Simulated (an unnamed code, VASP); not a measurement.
# WS2: VASP beside the unnamed code

```
CELL_PARAMETERS angstrom
3.14578 0.00000 0.00000
-1.57289 2.72432 0.00000
0.00000 0.00000 17.20772
ATOMIC_POSITIONS crystal
W 0.33333 0.66667 0.00000
S 0.66667 0.33333 0.90895
S 0.66667 0.33333 0.09105
```

Change from the starting cell: strain along c alone, the other axes held, atoms relaxed: +1.5 %.

Alike in both runs: functional PBEsol; k mesh 12 × 12 × 2; occupations gaussian, width 0.02 eV; no spin polarisation.

The unnamed code relaxed the structure, and its values are those at the end. VASP's run is a single point on that final structure, the one shown.

|  | VASP | unnamed code |
| --- | --- | --- |
| version | VASP 6.6.1 | unnamed code |
| potentials or method | VASP PAW PBE potentials, release 64 (W_sv, S) | scalar-relativistic, plane waves, PAW |
| plane-wave cutoff (eV) | 520 | 420 |
| valence electrons in the cell | 26 | 26 |

The unnamed code gave:

```
gap on the k mesh at the Fermi level (eV) : 1.94
least direct gap on the mesh (eV)         : 1.94
rms of the force components (eV/Å)        : 0.001
```

What did VASP give for the same quantities?

gap on the k mesh at the Fermi level (eV): 1.94; least direct gap on the mesh (eV): 1.94; rms of the force components (eV/Å): 0.012.

VASP's potentials were made for PBE, not for PBEsol. The unnamed code's warnings: stress scf threshold loose.

Spin-orbit coupling is off throughout.

How long it took:

|  | VASP | unnamed code |
| --- | --- | --- |
| wall time | not given | 30 s |
| run on | 1 core | 1 thread |
| processor | AMD EPYC 7R43 (Zen 3) | Intel Xeon Platinum 8259CL (Skylake/Cascade Lake) |
| launch command | `mpirun -np 1 vasp_std > vasp.out` | `dft run input.yaml --threads 1 --pin off --max-ram 2560MiB --backend cpu --events-out ev --progress --plain --runs-dir out` |

Each run was timed once on a shared host, so it is rough. The unnamed code's time covers its whole relaxation, of 4 steps. The unnamed code was a development build. These times show the scale of the cost.
